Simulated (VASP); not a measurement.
# TiO2 (P4_2/mnm) in VASP: a series of runs

Runs on TiO2. Level: LDA. Tasks: single point.

Program: VASP 6.6.1. These are calculated values, not measurements. Logs are shortened: lines on timing, memory, paths and dates and some standing lists are left out, and cuts for length are marked.

**1. The cell of the first run**

Symmetry: P4_2/mnm, No. 136, tetragonal system. The conventional cell has a = 4.581 Å, b = 4.581 Å, c = 3.184 Å, α = 90.00°, β = 90.00°, γ = 90.00°. Within 2.6 Å of Ti (site symmetry mmm) lie 6 O at 1.97 to 2.04 Å. O (site symmetry m2m) has 3 Ti at 1.97 to 2.04 Å and 1 O at 2.54 Å within 2.6 Å.

**2. Single point, LDA (11.14 Å³/atom)**

Input file INCAR:

```
PREC = Accurate
ENCUT = 520
EDIFF = 1E-6
ISMEAR = 0
SIGMA = 0.05
LREAL = False
LASPH = True
NELM = 80
ALGO = Normal
ISIF = 2
LWAVE = False
LCHARG = False
NBANDS = 33
```

Input file KPOINTS:

```
Automatic mesh
0
Gamma
  8 8 10
```

Input file POSCAR:

```
TiO2
1.0
    4.5810520122      0.0000000000      0.0000000000
    0.0000000000      4.5810520122      0.0000000000
    0.0000000000      0.0000000000      3.1838311485
Ti O
2 4
Direct
    0.0000000000      0.0000000000      0.0000000000
    0.5000000000      0.5000000000      0.5000000000
    0.3039457556      0.3039457556      0.0000000000
    0.1960542444      0.8039457556      0.5000000000
    0.6960542444      0.6960542444      0.0000000000
    0.8039457556      0.1960542444      0.5000000000
```

Potentials or basis: VASP PAW LDA potentials, release 64 (Ti_sv, O).

Command:

```
cat potpaw_LDA.64/Ti_sv/POTCAR potpaw_LDA.64/O/POTCAR > POTCAR
mpirun -np 1 vasp_std > vasp.out
```

OUTCAR:

```text
PREC = Accurate
   ENCUT = 520
   EDIFF = 1E-6
   ISMEAR = 0
   LREAL = False
   LASPH = True
   NELM = 80
   ISIF = 2

 ion  position               nearest neighbor table
   1  0.000  0.000  0.000-   3 1.97   5 1.97   4 2.04   6 2.04   4 2.04   6 2.04
   2  0.500  0.500  0.500-   4 1.97   6 1.97   5 2.04   3 2.04   3 2.04   5 2.04
   3  0.304  0.304  0.000-   1 1.97   2 2.04   2 2.04
   4  0.196  0.804  0.500-   2 1.97   1 2.04   1 2.04
   5  0.696  0.696  0.000-   1 1.97   2 2.04   2 2.04
   6  0.804  0.196  0.500-   2 1.97   1 2.04   1 2.04

  LATTYP: Found a simple tetragonal cell.
 ALAT       =     4.5810520122
 C/A-ratio  =     0.6950000000

  Lattice vectors:

 A1 = (   4.5810520122,   0.0000000000,   0.0000000000)
 A2 = (   0.0000000000,   4.5810520122,   0.0000000000)
 A3 = (   0.0000000000,   0.0000000000,   3.1838311485)

Analysis of symmetry for initial positions (statically):
=====================================================================
 Subroutine PRICEL returns:
 Original cell was already a primitive cell.

 Routine SETGRP: Setting up the symmetry group for a
 simple tetragonal supercell.

 Subroutine GETGRP returns: Found 16 space group operations
 (whereof  8 operations were pure point group operations)
 out of a pool of 16 trial point group operations.

The static configuration has the point symmetry D_2h.
 The point group associated with its full space group is D_4h.

Analysis of symmetry for dynamics (positions and initial velocities):
=====================================================================
 Subroutine PRICEL returns:
 Original cell was already a primitive cell.

 Routine SETGRP: Setting up the symmetry group for a
 simple tetragonal supercell.

 Subroutine GETGRP returns: Found 16 space group operations
 (whereof  8 operations were pure point group operations)
 out of a pool of 16 trial point group operations.

The dynamic configuration has the point symmetry D_2h.
 The point group associated with its full space group is D_4h.

 Subroutine INISYM returns: Found 16 space group operations
 (whereof  8 operations are pure point group operations),
 and found     1 'primitive' translations

----------------------------------------------------------------------------------------

                                     Primitive cell

  volume of cell :      66.8160

  direct lattice vectors                    reciprocal lattice vectors
     4.581052012  0.000000000  0.000000000     0.218290471  0.000000000  0.000000000
     0.000000000  4.581052012  0.000000000     0.000000000  0.218290471  0.000000000
[... 100 lines left out ...]
   ISYM   =      2    0-nonsym 1-usesym 2-fastsym
   POTIM  = 0.5000    time-step for ionic-motion
   TEBEG  =    0.0;   TEEND  =   0.0 temperature during run
   PSTRESS=    0.0 pullay stress
   NELECT =      48.0000    total number of electrons
   NUPDOWN=      -1.0000    fix difference up-down
   EMIN   =  10.00;   EMAX   =-10.00  energy-range for DOS
   EFERMI =   0.00;   METHOD = LEGACY
   ISMEAR =     0;   SIGMA  =   0.05  broadening in eV -4-tet -1-fermi 0-gaus
   EFERMI_NEDOS =   21; number of points for ismear=-14 and -15
   IALGO  =     38    algorithm
   IMIX   =      4    mixing-type and parameters
     AMIX     =   0.40;   BMIX     =  1.00
     AMIX_MAG =   1.60;   BMIX_MAG =  1.00
  volume/ion in A,a.u.               =      11.14        75.15
  Fermi-wavevector in a.u.,A,eV,Ry     =   1.466206  2.770728 29.249274  2.149761
  Thomas-Fermi vector in A             =   2.581971
   LORBIT       =      0    0 simple, 1 ext, 2 COOP (PROOUT), +10 PAW based schemes
   GGA     = CA    functional components
   LHFCALC =     F    Hartree Fock is set to
   AEXX    =    0.0000 exact exchange contribution
   IVDW    =     0    specifies the selected vdW correction
   LEPSILON=     F    determine dielectric tensor
   LRPA    =     F    only Hartree local field effects (RPA)
 non-spin polarized calculation
 Gauss-broadening in eV      SIGMA  =   0.05
  energy-cutoff  :      520.00
  volume of cell :       66.82
 maximum number of plane-waves:      1815
 NGX is ok and might be reduce to    36

 number of electron      48.0000001 magnetization

 Free energy of the ion-electron system (eV)
  ---------------------------------------------------
  ext. energy  EPLUGINS =         0.00000000
  ---------------------------------------------------
  free energy    TOTEN  =       -58.05723452 eV

  energy without entropy =      -58.05723452  energy(sigma->0) =      -58.05723452

 E-fermi :   4.2409     XC(G=0): -11.6624

 val. band max:        4.0110087162   @ k =   0.0000   0.0000   0.0000
 cond. band min:       5.5508452855   @ k =   0.0000   0.0000   0.0000
 fundamental gap:      1.5398365693
 Fermi energy:         4.2408552185

 k-point     1 :       0.0000    0.0000    0.0000
  band No.  band energies     occupation
      1     -52.5643      2.00000
      2     -52.5497      2.00000
      3     -29.2099      2.00000
      4     -29.2099      2.00000
      5     -29.0997      2.00000
      6     -29.0759      2.00000
[... 853 lines left out ...]
     32       9.1308      0.00000
     33       9.6608      0.00000

 [... further k-points ...]

------------------------ aborting loop because EDIFF is reached ----------------------------------------

  FORCE on cell =-STRESS in cart. coord.  units (eV):
  Direction    XX          YY          ZZ          XY          YZ          ZX
  --------------------------------------------------------------------------------------
  -------------------------------------------------------------------------------------
  Total       -6.4581095     -6.4581095    -15.0966782      0.0000000      0.0000000      0.0000000
  in kB     -154.8586667   -154.8586667   -362.0024487      0.0000000      0.0000000      0.0000000
  external PRESSURE =    -223.9065940 kB  Pullay stress =       0.0000000 kB

 VOLUME and BASIS-vectors are now :
 -----------------------------------------------------------------------------
  energy-cutoff  :      520.00
  volume of cell :       66.82
      direct lattice vectors                 reciprocal lattice vectors
     4.581052012  0.000000000  0.000000000     0.218290471  0.000000000  0.000000000
     0.000000000  4.581052012  0.000000000     0.000000000  0.218290471  0.000000000
     0.000000000  0.000000000  3.183831148     0.000000000  0.000000000  0.314087008

 POSITION                                       TOTAL-FORCE (eV/Angst)
 -----------------------------------------------------------------------------------
      0.00000      0.00000      0.00000         0.000000      0.000000      0.000000
      2.29053      2.29053      1.59192         0.000000      0.000000      0.000000
      1.39239      1.39239      0.00000         0.135124      0.135124      0.000000
      0.89813      3.68292      1.59192        -0.135124      0.135124      0.000000
      3.18866      3.18866      0.00000        -0.135124     -0.135124     -0.000000
      3.68292      0.89813      1.59192         0.135124     -0.135124     -0.000000
 -----------------------------------------------------------------------------------
    total drift:                                0.000000      0.000000      0.000000

  FREE ENERGIE OF THE ION-ELECTRON SYSTEM (eV)
  ---------------------------------------------------
  free  energy   TOTEN  =       -58.0572345246 eV

  energy  without entropy=      -58.0572345246  energy(sigma->0) =      -58.05723452
```

OSZICAR:

```text
N       E                     dE             d eps       ncg     rms          rms(c)
DAV:   1     0.631377202119E+03    0.63138E+03   -0.24163E+04  5940   0.168E+03
DAV:   2     0.189018639344E+02   -0.61248E+03   -0.56867E+03  6488   0.500E+02
DAV:   3    -0.717407174584E+02   -0.90643E+02   -0.88823E+02  8214   0.184E+02
DAV:   4    -0.759887848163E+02   -0.42481E+01   -0.42380E+01  8605   0.382E+01
DAV:   5    -0.761589232037E+02   -0.17014E+00   -0.17011E+00  7977   0.594E+00    0.286E+01
DAV:   6    -0.591978816574E+02    0.16961E+02   -0.81035E+01  7884   0.847E+01    0.129E+01
DAV:   7    -0.586805138340E+02    0.51737E+00   -0.16284E+01  7725   0.362E+01    0.826E+00
DAV:   8    -0.586799819881E+02    0.53185E-03   -0.58923E-01  7121   0.449E+00    0.785E+00
DAV:   9    -0.588067969337E+02   -0.12681E+00   -0.41777E+00  7743   0.194E+01    0.788E+00
DAV:  10    -0.580849559247E+02    0.72184E+00   -0.27465E+00  7589   0.146E+01    0.147E+00
DAV:  11    -0.580698512287E+02    0.15105E-01   -0.13101E-01  7580   0.340E+00    0.903E-01
DAV:  12    -0.580626942239E+02    0.71570E-02   -0.12574E-02  8018   0.758E-01    0.662E-01
DAV:  13    -0.580606425669E+02    0.20517E-02   -0.80383E-03  8069   0.855E-01    0.490E-01
DAV:  14    -0.580577584558E+02    0.28841E-02   -0.42981E-03  7796   0.460E-01    0.209E-01
DAV:  15    -0.580572512194E+02    0.50724E-03   -0.27520E-03  6985   0.268E-01    0.405E-02
DAV:  16    -0.580572364886E+02    0.14731E-04   -0.16361E-04  8669   0.837E-02    0.212E-02
DAV:  17    -0.580572350833E+02    0.14053E-05   -0.94652E-06  7874   0.230E-02    0.101E-02
DAV:  18    -0.580572345246E+02    0.55873E-06   -0.13363E-06  4018   0.105E-02
   1 F= -.58057235E+02 E0= -.58057235E+02  d E =-.292971E-13
```

Run time: 74 s. Hardware: 1 thread of Intel Xeon 6975P-C (Granite Rapids), shared host; peak memory 0.26 GiB.

Results:

- Free energy: -58.0572 eV
- Pressure: -22.4 GPa
- Largest force: 0.191 eV/Å
- Band gap on the k mesh: 1.54 eV

Forces in eV/Å, atoms in the order of the input:
```
Ti   0.000  0.000  0.000
Ti   0.000  0.000  0.000
O    0.135  0.135  0.000
O   -0.135  0.135  0.000
O   -0.135 -0.135  0.000
O    0.135 -0.135  0.000
```

Stress tensor (GPa, compression positive):
```
-15.49   0.00   0.00
  0.00 -15.49   0.00
  0.00   0.00 -36.20
```

Levels at points of the mesh, in eV from the valence-band top:
```csv
k point,band 20,band 21,band 22,band 23,band 24,band 25,band 26,band 27,band 28,band 29
"(0.00, 0.00, 0.00)",-2.30,-0.90,-0.40,-0.40,0.00,1.54,1.86,1.90,1.95,1.95
"(0.50, 0.00, 0.00)",-2.96,-2.01,-2.01,-0.69,-0.69,2.14,2.14,2.55,2.55,2.96
"(0.50, 0.50, 0.00)",-1.93,-1.62,-1.62,-1.00,-1.00,1.62,1.62,1.98,1.98,3.21
"(0.00, 0.00, 0.50)",-2.48,-2.35,-2.35,-1.31,-1.31,2.21,2.21,2.71,2.71,3.25
"(0.50, 0.00, 0.50)",-2.40,-1.92,-1.92,-0.97,-0.97,1.62,1.62,2.27,2.27,3.45
"(0.50, 0.50, 0.50)",-2.30,-1.28,-1.28,-0.60,-0.60,2.28,2.28,2.30,2.30,2.80
```

Caveat: the stress differs along the axes, from -36 to -15 GPa.

**3. Single point, LDA (11.14 Å³/atom)**

Input file INCAR:

```
SYSTEM = TiO2
PREC = Accurate
ENCUT = 520
EDIFF = 1E-7
ISMEAR = 0
SIGMA = 0.05
LREAL = .False.
LASPH = .True.
NELM = 100
ALGO = Normal
ISIF = 2
LWAVE = .False.
LCHARG = .False.
GGA = CA
NBANDS = 33
```

Input file KPOINTS:

```
regular mesh
0
Gamma
  8 8 10
  0 0 0
```

Changes to POSCAR since step 2:

```diff
@@ -2,5 +2,5 @@
 1.0
-    4.5810520122      0.0000000000      0.0000000000
-    0.0000000000      4.5810520122      0.0000000000
-    0.0000000000      0.0000000000      3.1838311485
+    4.7054344009      0.0000000000      0.0000000000
+    0.0000000000      4.7054344009      0.0000000000
+    0.0000000000      0.0000000000      3.0177344879
 Ti O
```

Potentials or basis: VASP PAW LDA potentials, release 64 (Ti_sv, O).

Command:

```
cat potpaw_LDA.64/Ti_sv/POTCAR potpaw_LDA.64/O/POTCAR > POTCAR
mpirun -np 1 vasp_std > vasp.out
```

Wall time 87 s (1 thread of Intel Xeon 6975P-C (Granite Rapids), shared host); peak memory 0.26 GiB.

It converged, with:

- Free energy: -58.3547 eV
- Pressure: -20.6 GPa
- Largest force: 0.419 eV/Å
- Band gap on the k mesh: 1.59 eV

Forces on the atoms (eV/Å):
```
Ti   0.000  0.000  0.000
Ti   0.000  0.000  0.000
O    0.296  0.296  0.000
O   -0.296  0.296  0.000
O   -0.296 -0.296  0.000
O    0.296 -0.296  0.000
```

Stress tensor (GPa, compression positive):
```
-18.94   0.00   0.00
  0.00 -18.94   0.00
  0.00   0.00 -24.04
```

Levels at points of the mesh, in eV from the valence-band top:
```csv
k point,band 22,band 23,band 24,band 25,band 26,band 27
"(0.00, 0.00, 0.00)",-0.46,-0.46,0.00,1.59,1.81,2.11
"(0.50, 0.00, 0.00)",-1.60,-0.70,-0.70,2.18,2.18,2.67
"(0.50, 0.50, 0.00)",-1.29,-1.10,-1.10,1.61,1.61,2.21
"(0.00, 0.00, 0.50)",-2.21,-1.40,-1.40,2.65,2.65,2.81
"(0.50, 0.00, 0.50)",-1.95,-0.97,-0.97,1.65,1.65,2.83
"(0.50, 0.50, 0.50)",-1.21,-0.68,-0.68,2.31,2.31,2.85
```

Caveat: the stress differs along the axes, from -24 to -19 GPa. A k mesh can miss the band edges.
